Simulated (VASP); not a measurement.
Write the native input for VASP 6.6.1 that does the following.

```yaml
Task: relaxation of shape and atoms at fixed volume
Functional: PBE
Potentials_or_basis: VASP PAW PBE potentials, release 64 (Pd)
Cutoff: 500 eV
k_mesh: 16 × 16 × 15
Occupations: fermi-dirac, width 0.08 eV
Spin: no spin polarisation
Dipole_correction: no
Further_INCAR_settings: ALGO = Normal; EDIFF = 1e-07; IBRION = 2; EDIFFG = -0.005; NSW = 50; ISIF = 4
```

The structure of Pd lies in POSCAR:

```
Pd
1.0
    2.6213337464      0.0000000000      0.0000000000
   -1.3106668732      2.2701416162      0.0000000000
    0.0000000000      0.0000000000      2.5685620297
Pd
1
Direct
    0.0000000000      0.0000000000      0.0000000000
```

This isn't the form of Pd at room conditions, which is fcc.

The input as run:

INCAR

```
PREC = Accurate
ENCUT = 500
EDIFF = 1E-7
ISMEAR = -1
SIGMA = 0.08
LREAL = False
LASPH = True
NELM = 120
ALGO = Normal
ISIF = 4
LWAVE = False
LCHARG = False
GGA = PE
IBRION = 2
NSW = 50
EDIFFG = -0.005
GGA_COMPAT = False
NELMIN = 4
```

KPOINTS

```
Automatic mesh
0
Gamma
  16 16 15
```

Potentials or basis: VASP PAW PBE potentials, release 64 (Pd).

Command:

```bash
$ cat potpaw_PBE.64/Pd/POTCAR > POTCAR
$ mpirun -np 1 vasp_std > vasp.out
```

Results of the run:

```yaml
Energy_gained_by_relaxing: 0.4 meV/atom
Ionic_steps: 3
Pressure_after_relaxing: 14.4 GPa
Band_gap_on_the_k_mesh: zero (bands 5 and 6 overlap by 2.14 eV)
```

Run time: 93 s on 1 thread of Intel Xeon 8259CL, on a shared host, peak memory 0.16 GiB.
